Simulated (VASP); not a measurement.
# SnGeSe3 (Pm-3m) in VASP: relaxation of cell and atoms with PBE

Aim: the relaxation of cell and atoms of SnGeSe3 with PBE.

Everything below comes from runs of VASP 6.6.1. Logs are shortened: lines on timing, memory, paths and dates and some standing lists are left out, and cuts for length are marked.

## (1) The cell of the first run

Symmetry: Pm-3m, No. 221, cubic system. The conventional cell has a = 5.071 Å, b = 5.071 Å, c = 5.071 Å, α = 90.00°, β = 90.00°, γ = 90.00°. Within 3.3 Å of Sn (site symmetry m-3m) lie 6 Se at 2.54 Å. Within 4.7 Å of Ge (site symmetry m-3m) lie 12 Se at 3.59 Å and 8 Sn at 4.39 Å. Se (site symmetry 4/mmm) has 2 Sn at 2.54 Å within 3.3 Å.

The cell was generated, and may not be a known phase.

## (2) Relaxation of cell and atoms, PBE

INCAR reads:

```
PREC = Accurate
ENCUT = 500
EDIFF = 1E-7
ISMEAR = 0
SIGMA = 0.15
LREAL = False
LASPH = True
NELM = 120
ALGO = Normal
ISIF = 3
LWAVE = False
LCHARG = False
GGA = PE
IBRION = 2
NSW = 36
EDIFFG = -0.08
GGA_COMPAT = False
NELMIN = 4
```

KPOINTS reads:

```
regular mesh
0
Gamma
  3 3 3
```

POSCAR reads:

```
SnGeSe3
1.0
    5.0712111400      0.0000000000      0.0000000000
    0.0000000000      5.0712111400      0.0000000000
    0.0000000000      0.0000000000      5.0712111400
Sn Ge Se
1 1 3
Direct
    0.5000000000      0.5000000000      0.5000000000
    0.0000000000      0.0000000000      0.0000000000
    0.0000000000      0.5000000000      0.5000000000
    0.5000000000      0.0000000000      0.5000000000
    0.5000000000      0.5000000000      0.0000000000
```

Potentials or basis: VASP PAW PBE potentials, release 64 (Sn_d, Ge_d, Se).

On the command line:

```
$ cat potpaw_PBE.64/Sn_d/POTCAR potpaw_PBE.64/Ge_d/POTCAR potpaw_PBE.64/Se/POTCAR > POTCAR
$ mpirun -np 1 vasp_std > vasp.out
```

OUTCAR:

```text
PREC = Accurate
   ENCUT = 500
   EDIFF = 1E-7
   ISMEAR = 0
   LREAL = False
   LASPH = True
   NELM = 120
   ISIF = 3
   GGA = PE
   IBRION = 2
   NSW = 36
   EDIFFG = -0.08
   NELMIN = 4

 ion  position               nearest neighbor table
   1  0.500  0.500  0.500-   3 2.54   4 2.54   5 2.54   5 2.54   4 2.54   3 2.54
   2  0.000  0.000  0.000-
   3  0.000  0.500  0.500-   1 2.54   1 2.54
   4  0.500  0.000  0.500-   1 2.54   1 2.54
   5  0.500  0.500  0.000-   1 2.54   1 2.54

  LATTYP: Found a simple cubic cell.
 ALAT       =     5.0712111400

  Lattice vectors:

 A1 = (   5.0712111400,   0.0000000000,   0.0000000000)
 A2 = (   0.0000000000,   5.0712111400,   0.0000000000)
 A3 = (   0.0000000000,   0.0000000000,   5.0712111400)

Analysis of symmetry for initial positions (statically):
=====================================================================
 Subroutine PRICEL returns:
 Original cell was already a primitive cell.

 Routine SETGRP: Setting up the symmetry group for a
 simple cubic supercell.

 Subroutine GETGRP returns: Found 48 space group operations
 (whereof 48 operations were pure point group operations)
 out of a pool of 48 trial point group operations.

The static configuration has the point symmetry O_h .

Analysis of symmetry for dynamics (positions and initial velocities):
=====================================================================
 Subroutine PRICEL returns:
 Original cell was already a primitive cell.

 Routine SETGRP: Setting up the symmetry group for a
 simple cubic supercell.

 Subroutine GETGRP returns: Found 48 space group operations
 (whereof 48 operations were pure point group operations)
 out of a pool of 48 trial point group operations.

The dynamic configuration has the point symmetry O_h .

 Subroutine INISYM returns: Found 48 space group operations
 (whereof 48 operations are pure point group operations),
 and found     1 'primitive' translations

----------------------------------------------------------------------------------------

                                     Primitive cell

  volume of cell :     130.4173

  direct lattice vectors                    reciprocal lattice vectors
     5.071211140  0.000000000  0.000000000     0.197191553  0.000000000  0.000000000
     0.000000000  5.071211140  0.000000000     0.000000000  0.197191553  0.000000000
     0.000000000  0.000000000  5.071211140     0.000000000  0.000000000  0.197191553

  length of vectors
     5.071211140  5.071211140  5.071211140     0.197191553  0.197191553  0.197191553

  position of ions in fractional coordinates (direct lattice)
     0.500000000  0.500000000  0.500000000
     0.000000000  0.000000000  0.000000000
     0.000000000  0.500000000  0.500000000
     0.500000000  0.000000000  0.500000000
     0.500000000  0.500000000  0.000000000

  ion indices of the primitive-cell ions
   primitive index   ion index
                 1           1
                 2           2
                 3           3
                 4           4
                 5           5

----------------------------------------------------------------------------------------

 KPOINTS: regular mesh

Automatic generation of k-mesh.
 Grid dimensions read from file:
 generate k-points for:    3    3    3

 Generating k-lattice:

  Cartesian coordinates                     Fractional coordinates (reciprocal lattice)
     0.065730518  0.000000000  0.000000000     0.333333333  0.000000000  0.000000000
     0.000000000  0.065730518  0.000000000     0.000000000  0.333333333  0.000000000
     0.000000000  0.000000000  0.065730518     0.000000000  0.000000000  0.333333333

  Length of vectors
     0.065730518  0.065730518  0.065730518

  Shift w.r.t. Gamma in fractional coordinates (k-lattice)
     0.000000000  0.000000000  0.000000000

 Subroutine IBZKPT returns following result:
 ===========================================

 Found      4 irreducible k-points:

 Following reciprocal coordinates:
            Coordinates               Weight
  0.000000  0.000000  0.000000      1.000000
  0.333333  0.000000  0.000000      6.000000
  0.333333  0.333333  0.000000     12.000000
  0.333333  0.333333  0.333333      8.000000
   k-points           NKPTS =      4   k-points in BZ     NKDIM =      4   number of bands    NBANDS=     27
   number of dos      NEDOS =    301   number of ions     NIONS =      5
   total plane-waves  NPLWV =  64000
   dimension x,y,z NGX =    40 NGY =   40 NGZ =   40
   dimension x,y,z NGXF=    80 NGYF=   80 NGZF=   80
   ions per type =               1   1   3
   NGX,Y,Z   is equivalent  to a cutoff of  13.11, 13.11, 13.11 a.u.
   NGXF,Y,Z  is equivalent  to a cutoff of  26.23, 26.23, 26.23 a.u.
 SYSTEM =  unknown system
   PREC   = accura    normal or accurate (medium, high low for compatibility)
   ISTART =      0    job   : 0-new  1-cont  2-samecut
   ICHARG =      2    charge: 1-file 2-atom 10-const
   ISPIN  =      1    spin polarized calculation?
   LNONCOLLINEAR =      F non collinear calculations
   LSORBIT =      F    spin-orbit coupling
   LASPH  =      T    aspherical Exc in radial PAW
   ENCUT  =  500.0 eV  36.75 Ry    6.06 a.u.   9.25  9.25  9.25*2*pi/ulx,y,z
   NELM   =    120;   NELMIN=  4; NELMDL= -5     # of ELM steps
   EDIFF  = 0.1E-06   stopping-criterion for ELM
   LREAL  =      F    real-space projection
   EDIFFG = -.8E-01   stopping-criterion for IOM
   NSW    =     36    number of steps for IOM
   IBRION =      2    ionic relax: 0-MD 1-quasi-New 2-CG
   NFREE  =      1    steps in history (QN), initial steepest desc. (CG)
   ISIF   =      3    stress and relaxation
   ISYM   =      2    0-nonsym 1-usesym 2-fastsym
   POTIM  = 0.5000    time-step for ionic-motion
   TEBEG  =    0.0;   TEEND  =   0.0 temperature during run
   PSTRESS=    0.0 pullay stress
   NELECT =      46.0000    total number of electrons
   NUPDOWN=      -1.0000    fix difference up-down
   EMIN   =  10.00;   EMAX   =-10.00  energy-range for DOS
   EFERMI =   0.00;   METHOD = LEGACY
   ISMEAR =     0;   SIGMA  =   0.15  broadening in eV -4-tet -1-fermi 0-gaus
   EFERMI_NEDOS =   21; number of points for ismear=-14 and -15
   IALGO  =     38    algorithm
   IMIX   =      4    mixing-type and parameters
     AMIX     =   0.40;   BMIX     =  1.00
     AMIX_MAG =   1.60;   BMIX_MAG =  1.00
  volume/ion in A,a.u.               =      26.08       176.02
  Fermi-wavevector in a.u.,A,eV,Ry     =   1.156687  2.185821 18.203563  1.337924
  Thomas-Fermi vector in A             =   2.293305
   LORBIT       =      0    0 simple, 1 ext, 2 COOP (PROOUT), +10 PAW based schemes
   GGA     = PE    functional components
   LHFCALC =     F    Hartree Fock is set to
   AEXX    =    0.0000 exact exchange contribution
   IVDW    =     0    specifies the selected vdW correction
   LEPSILON=     F    determine dielectric tensor
   LRPA    =     F    only Hartree local field effects (RPA)
 conjugate gradient relaxation of ions
 non-spin polarized calculation
 Gauss-broadening in eV      SIGMA  =   0.15
  energy-cutoff  :      500.00
  volume of cell :      130.42
 maximum number of plane-waves:      3346
 NGX is ok and might be reduce to    40
   NGX = 19   NGY = 19   NGZ = 19

--------------------------------------- Ionic step        1  -------------------------------------------

 number of electron      46.0000003 magnetization

 Free energy of the ion-electron system (eV)
  ---------------------------------------------------
  ext. energy  EPLUGINS =         0.00000000
  ---------------------------------------------------
  free energy    TOTEN  =       -16.16995702 eV

  energy without entropy =      -16.11134050  energy(sigma->0) =      -16.14064876

------------------------ aborting loop because EDIFF is reached ----------------------------------------

  FORCE on cell =-STRESS in cart. coord.  units (eV):
  Direction    XX          YY          ZZ          XY          YZ          ZX
  --------------------------------------------------------------------------------------
  -------------------------------------------------------------------------------------
  Total        4.9304142      4.9304142      4.9304142     -0.0000000     -0.0000000      0.0000000
  in kB       60.5701858     60.5701858     60.5701858     -0.0000000     -0.0000000      0.0000000
  external PRESSURE =      60.5701858 kB  Pullay stress =       0.0000000 kB

 VOLUME and BASIS-vectors are now :
 -----------------------------------------------------------------------------
  energy-cutoff  :      500.00
  volume of cell :      130.42
      direct lattice vectors                 reciprocal lattice vectors
     5.071211140  0.000000000  0.000000000     0.197191553  0.000000000  0.000000000
     0.000000000  5.071211140  0.000000000     0.000000000  0.197191553  0.000000000
     0.000000000  0.000000000  5.071211140     0.000000000  0.000000000  0.197191553
[... 40 lines left out ...]
 POSITION                                       TOTAL-FORCE (eV/Angst)
 -----------------------------------------------------------------------------------
      2.65623      2.65623      2.65623        -0.000000      0.000000      0.000000
      0.00000      0.00000      0.00000         0.000000      0.000000      0.000000
     -0.00000      2.65623      2.65623         0.000000     -0.000000      0.000000
      2.65623     -0.00000      2.65623         0.000000     -0.000000      0.000000
      2.65623      2.65623      0.00000         0.000000     -0.000000      0.000000
 -----------------------------------------------------------------------------------
    total drift:                               -0.000000      0.000000     -0.000000

  FREE ENERGIE OF THE ION-ELECTRON SYSTEM (eV)
  ---------------------------------------------------
  free  energy   TOTEN  =       -16.3981616673 eV

  energy  without entropy=      -16.3103175107  energy(sigma->0) =      -16.35423959

--------------------------------------- Ionic step        3  -------------------------------------------

 number of electron      46.0000012 magnetization

 Free energy of the ion-electron system (eV)
  ---------------------------------------------------
  ext. energy  EPLUGINS =         0.00000000
  ---------------------------------------------------
  free energy    TOTEN  =       -16.41828031 eV

  energy without entropy =      -16.34079059  energy(sigma->0) =      -16.37953545

 E-fermi :   3.1610     XC(G=0):  -8.9995

 val. band max:        3.1320688825   @ k =   0.3333   0.3333   0.3333
 cond. band min:       3.2297314505   @ k =   0.3333   0.3333   0.0000
 fundamental gap:      0.0976625680
 Fermi energy:         3.1609640496

 k-point     1 :       0.0000    0.0000    0.0000
  band No.  band energies     occupation
      1     -23.1611      2.00000
      2     -23.1611      2.00000
      3     -23.1604      2.00000
      4     -23.1604      2.00000
      5     -23.1604      2.00000
      6     -18.9279      2.00000
[... 19 lines left out ...]
     26       4.9480      0.00000
     27       4.9480      0.00000
[... 110 lines left out ...]
 POSITION                                       TOTAL-FORCE (eV/Angst)
 -----------------------------------------------------------------------------------
      2.62684      2.62684      2.62684        -0.000000      0.000000      0.000000
      0.00000      0.00000      0.00000         0.000000     -0.000000      0.000000
     -0.00000      2.62684      2.62684         0.000000     -0.000000      0.000000
      2.62684     -0.00000      2.62684         0.000000     -0.000000      0.000000
      2.62684      2.62684      0.00000         0.000000     -0.000000      0.000000
 -----------------------------------------------------------------------------------
    total drift:                               -0.000000      0.000000     -0.000000

  FREE ENERGIE OF THE ION-ELECTRON SYSTEM (eV)
  ---------------------------------------------------
  free  energy   TOTEN  =       -16.4182803076 eV

  energy  without entropy=      -16.3407905926  energy(sigma->0) =      -16.37953545

 reached required accuracy - stopping structural energy minimisation
```

It took 1.7 min on 1 thread of Intel Xeon (Emerald Rapids), shared host; peak memory 0.25 GiB.

Results:

```
Free energy                           : -16.4183 eV
Relaxed volume                        : 29.00 Å³/atom
Relaxed cell                          : a = 5.254 Å, b = 5.254 Å, c = 5.254 Å, α = 90.00°, β = 90.00°, γ = 90.00°
Space group after relaxing (to 0.1 Å) : Pm-3m (No. 221)
Energy gained by relaxing             : 49.7 meV/atom
Ionic steps                           : 3
Pressure after relaxing               : 0.0 GPa
Band gap on the k mesh                : zero (bands 23 and 24 overlap by 0.83 eV)
```

Step by step:
```
step  energy change (eV)  largest force (eV/Å)  pressure (GPa)  volume (Å³)
   1              0.0000                0.0000            6.06       130.42
   2             -0.2282                0.0000           -1.28       149.93
   3             -0.2483                0.0000            0.02       145.01
```

Final structure:
```
Sn Ge Se
1.0
     5.25367    0.00000    0.00000
     0.00000    5.25367    0.00000
     0.00000    0.00000    5.25367
Sn Ge Se
1 1 3
Direct
  0.50000 0.50000 0.50000
  0.00000 0.00000 0.00000
  0.00000 0.50000 0.50000
  0.50000 0.00000 0.50000
  0.50000 0.50000 0.00000
```

Caveat: the k points lie up to 0.40 Å⁻¹ apart in the final cell, too coarse for converged energies and pressures of a metal; spin-orbit coupling is left out, which moves the levels of the heavy elements.

The gap in the log of VASP goes by the Fermi energy; the results here count the filled bands.